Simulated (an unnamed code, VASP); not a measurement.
## TiGa2Se4 in VASP and in the unnamed code

```
Se Ga Ti
1.0
     0.00000    5.60357    0.00000
     5.60357    0.00000    0.00000
     2.80179    2.80179   -5.23475
Se Ga Ti
4 2 1
Cartesian
  4.2027 4.2587 -3.8737
  1.4569 4.2027 -1.3610
  7.0045 6.9484 -3.8737
  4.1466 1.4009 -1.3610
  2.8018 5.6036 -2.6174
  2.8018 2.8018 0.0000
  0.0000 0.0000 0.0000
```

Alike in both runs: task single point; functional r2SCAN; k mesh 4 × 4 × 4; no spin polarisation.

```csv
,VASP,unnamed code
version,VASP 6.6.1,unnamed code
potentials or method,"VASP PAW PBE potentials, release 64 (Se, Ga_d, Ti_sv)",PAW plane waves
plane-wave cutoff (eV),520,500
occupations,"methfessel-paxton of order 1, width 0.015 eV","cold, width 0.015 eV"
valence electrons in the cell,62,102
```

VASP gave:

```
gap on the k mesh at the Fermi level (eV)                     : none
pressure (GPa)                                                : 8.5
traceless stress, the component that is largest in VASP (GPa) : -0.46
rms of the force components (eV/Å)                            : 0.490
```

Question: What did the unnamed code give for the same quantities?

Answer: gap on the k mesh at the Fermi level (eV): none; pressure (GPa): 8.3; traceless stress, the component that is largest in VASP (GPa): -0.43; rms of the force components (eV/Å): 0.483.

VASP's potentials were made for PBE, not for r2SCAN. Atom by atom the forces differ by 0.007 eV/Å (rms over components). A gap of «none» marks a metal or a gap that the smearing closes. VASP's potentials hold 62 valence electrons a cell and the unnamed code's 102, so a difference there can come from the potentials and not from the codes. The unnamed code's warnings: structure snapped to symmetry.
